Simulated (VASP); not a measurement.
Here is a VASP 6.6.1 calculation.

POSCAR

```
LiGa16O24
1.0
    2.5289754500      1.4601046700      4.5413080100
   -5.0579508900      2.9202093400      9.0826160100
    0.0000000000     -5.8404185800      9.0826160400
Ga O Li
16 24 1
Direct
    0.8701742700      0.4409973300      0.4314777200
    0.6722065700      0.3301227500      0.3369199100
    0.1335241100      0.0610147600      0.0680814100
    0.3316310500      0.1722186600      0.1621236300
    0.8565508700      0.4358021500      0.9249549500
    0.6487624700      0.3252375200      0.8193077800
    0.1470027000      0.0660264400      0.5747391100
    0.3554559300      0.1766935100      0.6800271500
    0.8585256900      0.9282149300      0.4276839600
    0.6410964600      0.8275973200      0.3203368600
    0.1454806000      0.5736337700      0.0719565500
    0.3627086700      0.6745546300      0.1791131500
    0.8575667000      0.9294783100      0.9245548200
    0.6433219100      0.8240101800      0.8184281100
    0.1461637000      0.5723103000      0.5751020200
    0.3605043400      0.6779175500      0.6810514600
    0.7339578900      0.2108890300      0.0438215200
    0.4443791100      0.0290387100      0.3744589800
    0.0787751500      0.3650890700      0.2272384800
    0.2698770200      0.2912966500      0.4557435100
    0.9254044700      0.1368520300      0.2721762000
    0.5595986200      0.4729610200      0.1251818800
    0.7519509700      0.2161195500      0.5412175900
    0.4508277100      0.0194037200      0.8773377900
    0.0524446600      0.3707074500      0.7291770400
    0.2521194100      0.2858917400      0.9580905200
    0.9514292900      0.1311636500      0.7703190000
    0.5529701800      0.4825603700      0.6222381500
    0.7527355600      0.7127106200      0.0353777800
    0.4625668700      0.5270175600      0.3801005000
    0.0486668000      0.8682826400      0.2308464300
    0.2513163500      0.7893235300      0.4642223500
    0.9552370500      0.6337213300      0.2687287900
    0.5414743100      0.9750653300      0.1194189300
    0.7533492100      0.7159006000      0.5356820900
    0.4536638600      0.5206919200      0.8814346000
    0.0509484800      0.8703401400      0.7298145800
    0.2505504800      0.7860392100      0.9639393800
    0.9529045000      0.6315343200      0.7698024100
    0.5502127300      0.9812834900      0.6181216600
    0.5016221700      0.2503673200      0.2504537900
```

Contents of INCAR.step1:

```
PREC = Accurate ; ENCUT = 720
EDIFF = 1E-5 ; ISMEAR = -1
SIGMA = 0.01 ; LREAL = Auto
LASPH = T ; NELM = 120
ALGO = Normal ; ISIF = 2
LWAVE = T ; LCHARG = F
GGA = PE ; NELECT = 354.0
NBANDS = 204 ; GGA_COMPAT = F
NCORE = 4
```

INCAR.step2

```
PREC = Accurate ; ENCUT = 720
EDIFF = 1E-6 ; ISMEAR = -1
SIGMA = 0.01 ; LREAL = Auto
LASPH = T ; NELM = 120
ALGO = Normal ; ISIF = 2
LWAVE = F ; LCHARG = F
METAGGA = R2SCAN ; LHFCALC = T
AEXX = 0.1 ; LMIXTAU = T
PRECFOCK = Fast ; ISTART = 1
NELECT = 354.0 ; NBANDS = 204
GGA_COMPAT = F ; NCORE = 4
```

Contents of KPOINTS:

```
Automatic mesh
0
Gamma
  1 1 1
```

Potentials or basis: VASP PAW PBE potentials, release 64 (Ga_d, O, Li_sv).

Command:

```bash
$ cat potpaw_PBE.64/Ga_d/POTCAR potpaw_PBE.64/O/POTCAR potpaw_PBE.64/Li_sv/POTCAR > POTCAR
$ cp INCAR.step1 INCAR
$ mpirun -np 4 vasp_gam > vasp.out
$ cp INCAR.step2 INCAR
$ mpirun -np 4 vasp_gam > vasp.out
```

(1) What does it give for the largest force?

## Answers

(1) 0.138 eV/Å.

Caveat: the k points lie up to 1.17 Å⁻¹ apart, too coarse for converged energies, forces and pressures; the cell carries a net charge on a neutralising background, which shifts energy and pressure; the PAW data sets were made with another functional, which shifts forces and pressure a little.

The r2SCANh single point behind this (41 atoms in its input) needed 11 min on 4 MPI ranks of AMD EPYC 7R13 (Zen 3). The host was shared with other jobs, which can slow a run.
